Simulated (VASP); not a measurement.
Set up this calculation in VASP 6.6.1, as the native input.

```yaml
Task: single point
Functional: PBEsol
Potentials_or_basis: VASP PAW PBE potentials, release 64 (K_sv, Cl)
Cutoff: 500 eV
k_mesh: 6 × 6 × 6
Occupations: gaussian, width 0.01 eV
Spin: no spin polarisation
Dipole_correction: no
Further_INCAR_settings: ALGO = Normal; EDIFF = 1e-06; NBANDS = 15
```

The structure of KCl lies in POSCAR:

```
KCl
1.0
    3.0900648053      3.0900648053      0.0000000000
   -3.0900648053      3.0900648053      0.0000000000
    0.0000000000      3.0900648053      3.1309359034
K Cl
1 1
Direct
    0.0000000000      0.0000000000      0.0000000000
    0.5000000000      0.5000000000      0.0000000000
```

This cell differs from its parent crystal: in-plane strain -0.01, then relaxed in part.

One way to write it, as run:

INCAR

```
SYSTEM = KCl
ALGO = Normal
EDIFF = 1E-6
ENCUT = 500
GGA = PS
GGA_COMPAT = .FALSE.
ISIF = 2
ISMEAR = 0
LASPH = .TRUE.
LCHARG = .FALSE.
LREAL = .FALSE.
LWAVE = .FALSE.
NBANDS = 15
NELM = 120
PREC = Accurate
SIGMA = 0.01
```

KPOINTS

```
k-points
0
G
  6 6 6
  0 0 0
```

Potentials or basis: VASP PAW PBE potentials, release 64 (K_sv, Cl).

Launch:

```console
$ cat potpaw_PBE.64/K_sv/POTCAR potpaw_PBE.64/Cl/POTCAR > POTCAR
$ mpirun -np 1 vasp_std > vasp.out
```

It gave:

| Quantity | Value |
| --- | --- |
| Pressure | 0.4 GPa |
| Band gap on the k mesh | 5.15 eV |

Caveat: the cell differs from its parent crystal (in-plane strain -0.01, then relaxed in part); the PAW data sets were made with another functional, which shifts forces and pressure a little.

Wall time 33 s on 1 thread of AMD EPYC 7R13, on a shared host, peak memory 0.18 GiB.
